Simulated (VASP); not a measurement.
# Li2O in VASP: notebook, part 2 of 2

VASP 6.6.1. The steps go on from the part before.

**4. Electric field gradients, PBEsol (equal xx and yy strain of +2 %)**

INCAR

```
SYSTEM = Li2O
ALGO     = Normal         ! electronic algorithm
EDIFF    = 1E-8           ! SCF threshold, eV
ENCUT    = 650            ! plane-wave cutoff, eV
GGA      = PS             ! functional
GGA_COMPAT= .False.      
ISIF     = 2              ! what is computed and relaxed
ISMEAR   = -1             ! smearing method
LASPH    = .True.         ! aspherical terms in the spheres
LCHARG   = .False.        ! write CHGCAR
LEFG     = .True.       
LREAL    = .False.        ! projectors in reciprocal space
LWAVE    = .False.        ! write WAVECAR
NBANDS   = 13             ! bands
NELM     = 120            ! most SCF steps
PREC     = Accurate       ! precision mode
SIGMA    = 0.03           ! smearing width, eV
```

KPOINTS

```
k-points
0
Gamma
  9 9 9
  0 0 0
```

POSCAR

```
Li2O
1.0
    0.0000000000      2.3556900000      2.3095000000
    2.3556900000      0.0000000000      2.3095000000
    2.3556900000      2.3556900000      0.0000000000
Li O
2 1
Direct
    0.2500000000      0.2500000000      0.2500000000
    0.7500000000      0.7500000000      0.7500000000
    0.0000000000      0.0000000000      0.0000000000
```

Potentials or basis: VASP PAW PBE potentials, release 64 (Li_sv, O).

The run is started by

```
> cat potpaw_PBE.64/Li_sv/POTCAR potpaw_PBE.64/O/POTCAR > POTCAR
> mpirun -np 1 vasp_std > vasp.out
```

OUTCAR:

```text
SYSTEM = Li2O
   EDIFF = 1E-8
   ENCUT = 650
   GGA = PS
   ISIF = 2
   ISMEAR = -1
   LASPH = .True.
   LREAL = .False.
   NELM = 120
   PREC = Accurate

 ion  position               nearest neighbor table
   1  0.250  0.250  0.250-   3 2.03   3 2.03   3 2.03   3 2.03   2 2.31   2 2.31   2 2.36   2 2.36
                             2 2.36   2 2.36
   2  0.750  0.750  0.750-   3 2.03   3 2.03   3 2.03   3 2.03   1 2.31   1 2.31   1 2.36   1 2.36
                             1 2.36   1 2.36
   3  0.000  0.000  0.000-   2 2.03   2 2.03   2 2.03   1 2.03   2 2.03   1 2.03   1 2.03   1 2.03

  LATTYP: Found a body centered tetragonal cell.
 ALAT       =     3.3314487467
 C/A-ratio  =     1.3864838847

  Lattice vectors:

 A1 = (   0.0000000000,  -2.3556900000,  -2.3095000000)
 A2 = (   0.0000000000,   2.3556900000,  -2.3095000000)
 A3 = (   2.3556900000,   0.0000000000,   2.3095000000)

Analysis of symmetry for initial positions (statically):
=====================================================================
 Subroutine PRICEL returns:
 Original cell was already a primitive cell.

 Routine SETGRP: Setting up the symmetry group for a
 body centered tetragonal supercell.

 Subroutine GETGRP returns: Found 16 space group operations
 (whereof 16 operations were pure point group operations)
 out of a pool of 16 trial point group operations.

The static configuration has the point symmetry D_4h.

Analysis of symmetry for dynamics (positions and initial velocities):
=====================================================================
 Subroutine PRICEL returns:
 Original cell was already a primitive cell.

 Routine SETGRP: Setting up the symmetry group for a
 body centered tetragonal supercell.

 Subroutine GETGRP returns: Found 16 space group operations
 (whereof 16 operations were pure point group operations)
 out of a pool of 16 trial point group operations.

The dynamic configuration has the point symmetry D_4h.

 Subroutine INISYM returns: Found 16 space group operations
 (whereof 16 operations are pure point group operations),
 and found     1 'primitive' translations

----------------------------------------------------------------------------------------

                                     Primitive cell

  volume of cell :      25.6321

  direct lattice vectors                    reciprocal lattice vectors
     0.000000000  2.355690000  2.309500000    -0.212252037  0.212252037  0.216497077
     2.355690000  0.000000000  2.309500000     0.212252037 -0.212252037  0.216497077
     2.355690000  2.355690000  0.000000000     0.212252037  0.212252037 -0.216497077

  length of vectors
     3.298949170  3.298949170  3.331448747     0.370098417  0.370098417  0.370098417

  position of ions in fractional coordinates (direct lattice)
     0.250000000  0.250000000  0.250000000
     0.750000000  0.750000000  0.750000000
     0.000000000  0.000000000  0.000000000

  ion indices of the primitive-cell ions
   primitive index   ion index
                 1           1
                 2           2
                 3           3

[... 93 lines left out ...]
  Fermi-wavevector in a.u.,A,eV,Ry     =   1.271180  2.402183 21.985647  1.615899
  Thomas-Fermi vector in A             =   2.404127
   LORBIT       =      0    0 simple, 1 ext, 2 COOP (PROOUT), +10 PAW based schemes
   GGA     = PS    functional components
   LHFCALC =     F    Hartree Fock is set to
   AEXX    =    0.0000 exact exchange contribution
   IVDW    =     0    specifies the selected vdW correction
   LEPSILON=     F    determine dielectric tensor
   LRPA    =     F    only Hartree local field effects (RPA)
 non-spin polarized calculation
  energy-cutoff  :      650.00
  volume of cell :       25.63
 maximum number of plane-waves:       986
   NGX = 13   NGY = 13   NGZ = 13

 number of electron      11.9999991 magnetization

 Free energy of the ion-electron system (eV)
  ---------------------------------------------------
  ext. energy  EPLUGINS =         0.00000000
  ---------------------------------------------------
  free energy    TOTEN  =       -14.72948957 eV

  energy without entropy =      -14.72948957  energy(sigma->0) =      -14.72948957

 E-fermi :   1.7667     XC(G=0):  -9.7552

 val. band max:        1.0627701739   @ k =   0.0000   0.0000   0.0000
 cond. band min:       5.8415836492   @ k =   0.4444   0.4444   0.0000
 fundamental gap:      4.7788134753
 Fermi energy:         1.7667315320

 k-point     1 :       0.0000    0.0000    0.0000
  band No.  band energies     occupation
      1     -41.3285      2.00000
      2     -41.0188      2.00000
      3     -14.2656      2.00000
      4       1.0067      2.00000
      5       1.0067      2.00000
      6       1.0628      2.00000
      7       5.9096      0.00000
      8      12.4913      0.00000
      9      12.6736      0.00000
     10      12.6736      0.00000
     11      19.2355      0.00000
     12      19.2355      0.00000
     13      19.8938      0.00000
[... 354 lines left out ...]
  band No.  band energies     occupation
      1     -41.1997      2.00000
      2     -41.1148      2.00000
      3     -13.9857      2.00000
      4      -0.4988      2.00000
      5      -0.3419      2.00000
      6      -0.3419      2.00000
      7       5.8416      0.00000
      8      13.9553      0.00000
      9      13.9553      0.00000
     10      15.2530      0.00000
     11      16.0134      0.00000
     12      20.3309      0.00000
     13      23.7485      0.00000

 [... further k-points ...]

------------------------ aborting loop because EDIFF is reached ----------------------------------------

  FORCE on cell =-STRESS in cart. coord.  units (eV):
  Direction    XX          YY          ZZ          XY          YZ          ZX
  --------------------------------------------------------------------------------------
  -------------------------------------------------------------------------------------
  Total       -0.9866531     -0.9866531     -0.4307435      0.0000000     -0.0000000      0.0000000
  in kB      -61.6723979    -61.6723979    -26.9243388      0.0000000     -0.0000000      0.0000000
  external PRESSURE =     -50.0897116 kB  Pullay stress =       0.0000000 kB

 VOLUME and BASIS-vectors are now :
 -----------------------------------------------------------------------------
  energy-cutoff  :      650.00
  volume of cell :       25.63
      direct lattice vectors                 reciprocal lattice vectors
     0.000000000  2.355690000  2.309500000    -0.212252037  0.212252037  0.216497077
     2.355690000  0.000000000  2.309500000     0.212252037 -0.212252037  0.216497077
     2.355690000  2.355690000  0.000000000     0.212252037  0.212252037 -0.216497077

 POSITION                                       TOTAL-FORCE (eV/Angst)
 -----------------------------------------------------------------------------------
      1.17785      1.17785      1.15475         0.000000      0.000000     -0.000000
      3.53354      3.53354      3.46425        -0.000000     -0.000000      0.000000
      0.00000      0.00000      0.00000         0.000000      0.000000      0.000000
 -----------------------------------------------------------------------------------
    total drift:                                0.000000      0.000000      0.000000

  FREE ENERGIE OF THE ION-ELECTRON SYSTEM (eV)
  ---------------------------------------------------
  free  energy   TOTEN  =       -14.7294895650 eV

  energy  without entropy=      -14.7294895650  energy(sigma->0) =      -14.72948957

 Electric field gradients (V/A^2)
---------------------------------------------------------------------
 ion       V_xx      V_yy      V_zz      V_xy      V_xz      V_yz
---------------------------------------------------------------------
   1      -0.148    -0.148     0.296    -0.001    -0.001    -0.001
   2      -0.148    -0.148     0.296    -0.001    -0.001    -0.001
   3       0.666     0.666    -1.331     0.000     0.001     0.001
---------------------------------------------------------------------

 Electric field gradients after diagonalization (V/A^2)
 (convention: |V_zz| > |V_xx| > |V_yy|)
----------------------------------------------------------------------
 ion       V_xx      V_yy      V_zz     asymmetry (V_yy - V_xx)/ V_zz
----------------------------------------------------------------------
   1      -0.149    -0.148     0.296       0.004
   2      -0.149    -0.148     0.296       0.004
   3       0.666     0.665    -1.331       0.001
----------------------------------------------------------------------

           NMR quadrupolar parameters

 Cq : quadrupolar parameter    Cq=e*Q*V_zz/h
 eta: asymmetry parameters     (V_yy - V_xx)/ V_zz
 Q  : nuclear electric quadrupole moment in mb (millibarn)
----------------------------------------------------------------------
 ion       Cq(MHz)       eta       Q (mb)
----------------------------------------------------------------------
   1       0.001       0.004       1.000
   2       0.001       0.004       1.000
   3      -0.003       0.001       1.000
----------------------------------------------------------------------
```

It took 25 s on 1 thread of Intel Xeon 6975P-C (Granite Rapids), shared host; peak memory 0.16 GiB.

Results:

```yaml
Free_energy: -14.7295 eV
Pressure: -5.0 GPa
Band_gap_on_the_k_mesh: 4.78 eV, indirect (least direct gap 4.85 eV)
```

Electric field gradients, principal values (V/Å²):
```
atom   least  middle  greatest (by size)
1 Li  -0.148  -0.149               0.296
2 Li  -0.148  -0.149               0.296
 3 O   0.665   0.666              -1.331
```

Caveat: the cell differs from its parent crystal (equal xx and yy strain of +2 %); without QUAD_EFG the Cq values of the log hold for a quadrupole moment of 1 mb, not for the nuclei; the PAW data sets were made with another functional, which shifts forces and pressure a little.

**5. Electric field gradients, PBEsol (volume scaled by 0.96)**

INCAR

```
SYSTEM = Li2O
PREC     = Accurate       ! precision mode
ENCUT    = 650            ! plane-wave cutoff, eV
EDIFF    = 1E-8           ! SCF threshold, eV
ISMEAR   = -1             ! smearing method
SIGMA    = 0.03           ! smearing width, eV
LREAL    = .False.        ! projectors in reciprocal space
LASPH    = .True.         ! aspherical terms in the spheres
NELM     = 120            ! most SCF steps
ALGO     = Normal         ! electronic algorithm
ISIF     = 2              ! what is computed and relaxed
LWAVE    = .False.        ! write WAVECAR
LCHARG   = .False.        ! write CHGCAR
GGA      = PS             ! functional
LEFG     = .True.       
NBANDS   = 13             ! bands
GGA_COMPAT= .False.
```

KPOINTS

```
regular mesh
0
Gamma
  9 9 9
  0 0 0
```

POSCAR

```
Li2O
1.0
    0.0000000000      2.2782867143      2.2782867143
    2.2782867143      0.0000000000      2.2782867143
    2.2782867143      2.2782867143      0.0000000000
Li O
2 1
Direct
    0.2500000000      0.2500000000      0.2500000000
    0.7500000000      0.7500000000      0.7500000000
    0.0000000000      0.0000000000      0.0000000000
```

Potentials or basis: VASP PAW PBE potentials, release 64 (Li_sv, O).

The run is started by

```
> cat potpaw_PBE.64/Li_sv/POTCAR potpaw_PBE.64/O/POTCAR > POTCAR
> mpirun -np 1 vasp_std > vasp.out
```

OUTCAR:

```text
SYSTEM = Li2O
   PREC = Accurate
   ENCUT = 650
   EDIFF = 1E-8
   ISMEAR = -1
   LREAL = .False.
   LASPH = .True.
   NELM = 120
   ISIF = 2
   GGA = PS

 ion  position               nearest neighbor table
   1  0.250  0.250  0.250-   3 1.97   3 1.97   3 1.97   3 1.97   2 2.28   2 2.28   2 2.28   2 2.28
                             2 2.28   2 2.28
   2  0.750  0.750  0.750-   3 1.97   3 1.97   3 1.97   3 1.97   1 2.28   1 2.28   1 2.28   1 2.28
                             1 2.28   1 2.28
   3  0.000  0.000  0.000-   2 1.97   2 1.97   2 1.97   1 1.97   2 1.97   1 1.97   1 1.97   1 1.97

  LATTYP: Found a face centered cubic cell.
 ALAT       =     4.5565734286

  Lattice vectors:

 A1 = (   0.0000000000,   2.2782867143,   2.2782867143)
 A2 = (   2.2782867143,   0.0000000000,   2.2782867143)
 A3 = (   2.2782867143,   2.2782867143,   0.0000000000)

[... 584 lines left out ...]
     2.278286714  0.000000000  2.278286714     0.219463159 -0.219463159  0.219463159
     2.278286714  2.278286714  0.000000000     0.219463159  0.219463159 -0.219463159

 POSITION                                       TOTAL-FORCE (eV/Angst)
 -----------------------------------------------------------------------------------
      1.13914      1.13914      1.13914         0.000000      0.000000      0.000000
      3.41743      3.41743      3.41743        -0.000000     -0.000000     -0.000000
      0.00000      0.00000      0.00000        -0.000000     -0.000000     -0.000000
 -----------------------------------------------------------------------------------
    total drift:                                0.000000      0.000000      0.000000

  FREE ENERGIE OF THE ION-ELECTRON SYSTEM (eV)
  ---------------------------------------------------
  free  energy   TOTEN  =       -14.7505729379 eV

  energy  without entropy=      -14.7505729379  energy(sigma->0) =      -14.75057294

 Electric field gradients (V/A^2)
---------------------------------------------------------------------
 ion       V_xx      V_yy      V_zz      V_xy      V_xz      V_yz
---------------------------------------------------------------------
   1       0.000    -0.000    -0.000     0.002     0.002     0.002
   2      -0.000    -0.000    -0.000     0.002     0.002     0.002
   3      -0.000    -0.000     0.000     0.002     0.002     0.002
---------------------------------------------------------------------

 Electric field gradients after diagonalization (V/A^2)
 (convention: |V_zz| > |V_xx| > |V_yy|)
----------------------------------------------------------------------
 ion       V_xx      V_yy      V_zz     asymmetry (V_yy - V_xx)/ V_zz
----------------------------------------------------------------------
   1      -0.002    -0.002     0.003       0.000
   2      -0.002    -0.002     0.003       0.000
   3      -0.002    -0.002     0.003       0.000
----------------------------------------------------------------------

           NMR quadrupolar parameters

 Cq : quadrupolar parameter    Cq=e*Q*V_zz/h
 eta: asymmetry parameters     (V_yy - V_xx)/ V_zz
 Q  : nuclear electric quadrupole moment in mb (millibarn)
----------------------------------------------------------------------
 ion       Cq(MHz)       eta       Q (mb)
----------------------------------------------------------------------
   1       0.000       0.000       1.000
   2       0.000       0.000       1.000
   3       0.000       0.000       1.000
----------------------------------------------------------------------
```

OSZICAR:

```text
N       E                     dE             d eps       ncg     rms          rms(c)
DAV:   1     0.509626859770E+02    0.50963E+02   -0.66188E+03   910   0.116E+03
DAV:   2    -0.107419831161E+02   -0.61705E+02   -0.58494E+02  1144   0.244E+02
DAV:   3    -0.163273489582E+02   -0.55854E+01   -0.55320E+01  1646   0.533E+01
DAV:   4    -0.163704556571E+02   -0.43107E-01   -0.43103E-01  1067   0.644E+00
DAV:   5    -0.163707593091E+02   -0.30365E-03   -0.30365E-03  1295   0.410E-01    0.703E+00
DAV:   6    -0.148009053903E+02    0.15699E+01   -0.72408E+00   980   0.143E+01    0.273E+00
DAV:   7    -0.147623723245E+02    0.38533E-01   -0.16769E-01  1128   0.295E+00    0.147E+00
DAV:   8    -0.147520527995E+02    0.10320E-01   -0.67539E-02   930   0.248E+00    0.399E-01
DAV:   9    -0.147503502396E+02    0.17026E-02   -0.58204E-03  1219   0.635E-01    0.114E-01
DAV:  10    -0.147505888395E+02   -0.23860E-03   -0.50737E-04  1045   0.198E-01    0.421E-02
DAV:  11    -0.147505728546E+02    0.15985E-04   -0.41989E-05  1210   0.694E-02    0.109E-02
DAV:  12    -0.147505735823E+02   -0.72762E-06   -0.48573E-06  1129   0.248E-02    0.741E-03
DAV:  13    -0.147505730103E+02    0.57197E-06   -0.32424E-06  1166   0.161E-02    0.154E-03
DAV:  14    -0.147505729607E+02    0.49562E-07   -0.42401E-08  1194   0.217E-03    0.118E-03
DAV:  15    -0.147505729340E+02    0.26731E-07   -0.38290E-08  1227   0.141E-03    0.491E-05
DAV:  16    -0.147505729379E+02   -0.39283E-08   -0.26213E-09   807   0.487E-04
   1 F= -.14750573E+02 E0= -.14750573E+02  d E =-.557236E-11
```

Run time: 18 s. Hardware: 1 thread of Intel Xeon 6975P-C, shared host; peak memory 0.15 GiB.

What came out:

```
Free energy            : -14.7506 eV
Pressure               : 1.2 GPa
Band gap on the k mesh : 5.00 eV, indirect (least direct gap 5.47 eV)
```

Levels at points of the mesh, in eV from the valence-band top:
| k point | band 3 | band 4 | band 5 | band 6 | band 7 | band 8 | band 9 | band 10 |
| --- | --- | --- | --- | --- | --- | --- | --- | --- |
| (0.00, 0.00, 0.00) | -15.42 | 0.00 | 0.00 | 0.00 | 5.47 | 12.03 | 12.03 | 12.03 |

Caveat: without QUAD_EFG the Cq values of the log hold for a quadrupole moment of 1 mb, not for the nuclei; the PAW data sets were made with another functional, which shifts forces and pressure a little. A k mesh can miss the band edges.

**6. Overview**

| cell | gap on the mesh (eV) | pressure (GPa) |
| --- | --- | --- |
| a = 3.282, b = 3.282, c = 3.299 Å, angles 59.8, 59.8, 60.3°, 3 atoms | 4.85 | -3.7 |
| a = 3.299, b = 3.299, c = 3.331 Å, angles 59.7, 59.7, 60.7°, 3 atoms | 4.78 | -5.0 |
| a = 3.222 Å, angles 60.0°, 3 atoms | 5.00 | 1.2 |

Alike in all rows: task electric field gradients; level PBEsol; potentials or basis VASP PAW PBE potentials, release 64 (Li_sv, O); no spin polarisation; k mesh 9 × 9 × 9; cutoff (eV) 650; smearing fermi-dirac 0.03 eV.

Caveats: the PAW data sets were made with another functional, which shifts forces and pressure a little.

Total energies depend on the potentials used, so only differences within one code and one set of settings carry meaning.
